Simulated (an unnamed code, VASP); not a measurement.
# Ag in VASP and in the unnamed code

```xyz
2
Lattice="2.9111 0.0000 0.0000 -1.4556 2.5211 0.0000 0.0000 0.0000 4.7280" Properties=species:S:1:pos:R:3 pbc="T T T"
Ag    0.0000    1.6807    1.1820
Ag    1.4556    0.8404    3.5460
```

Alike in both runs: task single point; functional LDA; k mesh 14 × 14 × 8; occupations fermi-dirac, width 0.1 eV; no spin polarisation.

|  | VASP | unnamed code |
| --- | --- | --- |
| version | VASP 6.6.1 | unnamed code |
| potentials or method | VASP PAW LDA potentials, release 64 (Ag), cutoff 520 eV | plane waves (420 eV) with PAW, scalar-relativistic |
| valence electrons in the cell | 22 | 38 |

|  | VASP | unnamed code | unnamed code less VASP |
| --- | --- | --- | --- |
| pressure (GPa) | -8.4 | -8.5 | -0.15 |
| traceless stress, the component that is largest in VASP (GPa) | 0.31 | 0.32 | +0.008 |

LDA's correlation is that of Perdew and Zunger in VASP and of Perdew and Wang (1992) in the unnamed code. VASP's potentials hold 22 valence electrons a cell and the unnamed code's 38, so a difference there can come from the potentials and not from the codes.
